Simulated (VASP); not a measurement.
Set up this calculation in VASP 6.6.1, as the native input.

- Task: single point
- Functional: LDA
- Potentials or basis: VASP PAW LDA potentials, release 64 (N, Hf_pv)
- Cutoff: 640 eV
- k mesh: 21 × 21 × 1
- Occupations: gaussian, width 0.05 eV
- Spin: no spin polarisation
- Dipole correction: yes
- Second try: not_converged
- Further INCAR settings: ALGO = Normal; EDIFF = 1e-06; NBANDS = 48; AMIX = 0.1; BMIX = 0.0001; NELMDL = -8

The structure of HfN lies in POSCAR:

```
HfN
1.0
    3.1947084400      0.0000000000      0.0000000000
   -1.5973542200      2.7666986600      0.0000000000
    0.0000000000      0.0000000000     31.7381083532
N Hf
5 5
Direct
    0.3333333337      0.6666666675      0.3150786395
    0.0000000000      0.0000000000      0.3972659150
    0.6666666663      0.3333333337      0.4794531811
    0.3333333337      0.6666666675      0.5595625110
    0.0000000000      0.0000000000      0.6402391748
    0.6666666663      0.3333333337      0.3561722772
    0.3333333337      0.6666666675      0.4383595434
    0.0000000000      0.0000000000      0.5189099879
    0.6666666663      0.3333333337      0.6010171379
    0.3333333337      0.6666666675      0.6789657971
```

These files were run (other wordings do the same):

INCAR

```
PREC     = Accurate       # precision mode
ENCUT    = 640            # plane-wave cutoff, eV
EDIFF    = 1E-6           # SCF threshold, eV
ISMEAR   = 0              # smearing method
SIGMA    = 0.05           # smearing width, eV
LREAL    = False          # projectors in reciprocal space
LASPH    = True           # aspherical terms in the spheres
NELM     = 300            # most SCF steps
ALGO     = Normal         # electronic algorithm
ISIF     = 2              # what is computed and relaxed
LWAVE    = False          # write WAVECAR
LCHARG   = False          # write CHGCAR
LDIPOL   = True         
IDIPOL   = 3            
DIPOL    = 0.5 0.5 0.499
NBANDS   = 48             # bands
GGA_COMPAT= False        
NELMDL   = -8           
AMIX     = 0.1          
BMIX     = 1E-4         
AMIX_MAG = 0.4          
BMIX_MAG = 1E-4         
KPAR     = 4
```

KPOINTS

```
regular mesh
0
Gamma
  21 21 1
```

Potentials or basis: VASP PAW LDA potentials, release 64 (N, Hf_pv).

Command:

```console
$ cat potpaw_LDA.64/N/POTCAR potpaw_LDA.64/Hf_pv/POTCAR > POTCAR
$ mpirun -np 4 vasp_std > vasp.out
```

It gave:

| Quantity | Value |
| --- | --- |
| Largest force | 6.674 eV/Å |
| Band gap on the k mesh | zero (an odd number of electrons rules out a gap without spin polarisation) |

Caveat: spin-orbit coupling is left out, which moves the levels of the heavy elements; an odd number of electrons without spin polarisation forces a metal; a magnetic or distorted state may lie lower.

Run time: 2.2 h on 4 MPI ranks on Intel(R) Xeon(R) Platinum 8375C CPU @ 2.90GHz (Ice Lake) (shared host), peak memory 0.85 GiB a rank.
